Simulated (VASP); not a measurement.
MnS:

```
Mn S
1.0
     0.00000    2.47346    2.47346
     2.47346    0.00000    2.47346
     2.47346    2.47346    0.00000
Mn S
1 1
Cartesian
  0.0000 0.0000 0.0000
  3.7102 3.7102 3.7102
```

Base run:

| Item | Value |
| --- | --- |
| Program | VASP 6.6.1 |
| Functional | PBE |
| Potentials or basis | VASP PAW PBE potentials, release 64 (Mn_pv, S) |
| Cutoff | 520 eV |
| k mesh | 9 × 9 × 9 |
| Occupations | fermi-dirac, width 0.05 eV |
| Spin | no spin polarisation |

Its results: pressure 2.9 GPa.

**Question.** The run is repeated on the same cell with these changes: spin from no spin polarisation to collinear spin, ferromagnetic start; further incar settings from ALGO = Normal; EDIFF = 1e-06; NBANDS = 16 to ALGO = Normal; EDIFF = 1e-06; NBANDS = 20. What comes out?

**Answer.** Pressure 3.0 GPa; net moment 0.22 μB per cell; site moments Mn +0.21; S -0.01 μB.

Caveats: an odd number of electrons without spin polarisation forces a metal (at least some runs); a magnetic or distorted state may lie lower (at least some runs); the cell stands under pressure (at least some runs).

Of two timed runs behind this (PBE single point; inputs of 2 atoms), the shorter took 12 s of wall time and the longer 32 s, on one MPI rank of Intel Xeon Platinum 8488C (Sapphire Rapids). Launch command: `mpirun -np 1 vasp_std > vasp.out`. The hosts were shared, so the times are rough.
